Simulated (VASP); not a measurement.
Input of a VASP 6.6.1 run:

The input INCAR:

```
PREC = Accurate ; ENCUT = 520
EDIFF = 1E-7 ; ISMEAR = 0
SIGMA = 0.1 ; LREAL = F
LASPH = T ; NELM = 80
ALGO = Fast ; ISIF = 2
LWAVE = F ; LCHARG = T
GGA = PE ; LELF = T
LVHAR = T ; NBANDS = 12
```

File KPOINTS:

```
Automatic mesh
0
Gamma
  14 10 10
```

Contents of POSCAR:

```
Sb
1.0
    3.2348963837      0.0000000000      0.0021299318
    0.0000000000      4.5722808255      0.0000000000
   -0.0070516572      0.0000000000      4.2555837973
Sb
2
Direct
    0.0000058576      0.7500000000      0.7499749934
    0.9999941424      0.2500000000      0.2500250066
```

Potentials or basis: VASP PAW PBE potentials, release 64 (Sb).

The run is started by

```console
$ cat potpaw_PBE.64/Sb/POTCAR > POTCAR
$ mpirun -np 1 vasp_std > vasp.out
```

Q: Predict the band gap on the k mesh.

A: Zero (bands 5 and 6 overlap by 7.60 eV).

Q: What does it give for the pressure?

A: -2.2 GPa.

Stress tensor (GPa, compression positive):
```
-4.77  0.00  0.01
 0.00 -1.93  0.00
 0.01  0.00 -0.05
```

Caveat: the cell differs from its parent crystal (biaxial strain in the a-b plane: +4.0 %, then relaxed in part); spin-orbit coupling is left out, which moves the levels of the heavy elements.

Timing: the PBE single point behind this (2 atoms in its input) took 2.9 min on one MPI rank of virtual AMD Turin. The host was shared with other jobs.
